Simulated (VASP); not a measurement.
Set up this calculation in VASP 6.6.1, as the native input.

```
Task                   : single point
Functional             : r2SCAN
Potentials or basis    : VASP PAW PBE potentials, release 64 (S, H, Li_sv)
Cutoff                 : 520 eV
k mesh                 : 6 × 6 × 6
Occupations            : gaussian, width 0.02 eV
Spin                   : no spin polarisation
Dipole correction      : no
Further INCAR settings : ALGO = Normal; EDIFF = 1e-06; NBANDS = 16
```

Crystal: Li3HS.

```xyz
5
Lattice="3.7925 0.0000 0.0000 0.0000 3.7925 0.0000 0.0000 0.0000 3.7925" Properties=species:S:1:pos:R:3 pbc="T T T"
S     1.8962    1.8962    1.8962
H     0.0000    0.0000    0.0000
Li    1.8962    0.0000    0.0000
Li    0.0000    1.8962    0.0000
Li    0.0000    0.0000    1.8962
```

The input as run:

POSCAR

```
Li3HS
1.0
    3.7924534790      0.0000000000      0.0000000000
    0.0000000000      3.7924534790      0.0000000000
    0.0000000000      0.0000000000      3.7924534790
S H Li
1 1 3
Direct
    0.5000000000      0.5000000000      0.5000000000
    0.0000000000      0.0000000000      0.0000000000
    0.5000000000      0.0000000000      0.0000000000
    0.0000000000      0.5000000000      0.0000000000
    0.0000000000      0.0000000000      0.5000000000
```

INCAR.step1

```
ALGO     = Normal         # electronic algorithm
EDIFF    = 1E-4           # SCF threshold, eV
ENCUT    = 520            # plane-wave cutoff, eV
GGA      = PE             # functional
ISMEAR   = 0              # smearing method
LASPH    = T              # aspherical terms in the spheres
LCHARG   = F              # write CHGCAR
LREAL    = F              # projectors in reciprocal space
LWAVE    = T              # write WAVECAR
NBANDS   = 16             # bands
NELM     = 60             # most SCF steps
PREC     = Accurate       # precision mode
SIGMA    = 0.02           # smearing width, eV
```

INCAR.step2

```
ALGO     = Normal         # electronic algorithm
EDIFF    = 1E-6           # SCF threshold, eV
ENCUT    = 520            # plane-wave cutoff, eV
ISIF     = 2              # what is computed and relaxed
ISMEAR   = 0              # smearing method
ISTART   = 1            
LASPH    = T              # aspherical terms in the spheres
LCHARG   = T              # write CHGCAR
LELF     = T              # ELF
LMIXTAU  = T            
LREAL    = F              # projectors in reciprocal space
LVHAR    = T            
LWAVE    = F              # write WAVECAR
METAGGA  = R2SCAN         # meta-GGA
NBANDS   = 16             # bands
NELM     = 60             # most SCF steps
PREC     = Accurate       # precision mode
SIGMA    = 0.02           # smearing width, eV
```

KPOINTS

```
k-points
0
Gamma
  6 6 6
```

Potentials or basis: VASP PAW PBE potentials, release 64 (S, H, Li_sv).

Launch:

```bash
$ cat potpaw_PBE.64/S/POTCAR potpaw_PBE.64/H/POTCAR potpaw_PBE.64/Li_sv/POTCAR > POTCAR
$ cp INCAR.step1 INCAR
$ mpirun -np 1 vasp_std > vasp.out
$ cp INCAR.step2 INCAR
$ mpirun -np 1 vasp_std > vasp.out
```

It gave:

The band gap on the k mesh is 5.03 eV (least direct gap 5.48 eV).

Run time: 48 s on 1 thread of Intel(R) Xeon(R) Platinum 8259CL CPU @ 2.50GHz (Skylake/Cascade Lake), with other jobs on the host, peak memory 0.16 GiB.
